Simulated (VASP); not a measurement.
Input of a VASP 6.6.1 run:

File INCAR:

```
ALGO = Normal
EDIFF = 1E-6
ENCUT = 600
GGA = PE
GGA_COMPAT = F
ISIF = 2
ISMEAR = 0
LASPH = T
LCHARG = T
LELF = T
LREAL = F
LVHAR = T
LWAVE = F
NBANDS = 19
NELM = 120
PREC = Accurate
SIGMA = 0.02
```

File KPOINTS:

```
k-points
0
Gamma
  8 8 8
```

POSCAR

```
CaF2
1.0
    0.0000000000      2.7555141535      2.7555141535
    2.7555141535      0.0000000000      2.7555141535
    2.7555141535      2.7555141535      0.0000000000
Ca F
1 2
Direct
    0.0000000000      0.0000000000      0.0000000000
    0.2500000000      0.2500000000      0.2500000000
    0.7500000000      0.7500000000      0.7500000000
```

Potentials or basis: VASP PAW PBE potentials, release 64 (Ca_sv, F).

Launch:

```sh
$ cat potpaw_PBE.64/Ca_sv/POTCAR potpaw_PBE.64/F/POTCAR > POTCAR
$ mpirun -np 1 vasp_std > vasp.out
```

(1) What does it give for the pressure?

(2) Estimate the band gap on the k mesh.

Answers

(1) 0.2 GPa.

(2) 7.12 eV (least direct gap 7.37 eV).

The PBE single point behind this (3 atoms in its input) took 20 s (wall time) on one MPI rank of AMD EPYC 7R43 (Zen 3). The host was shared with other jobs.
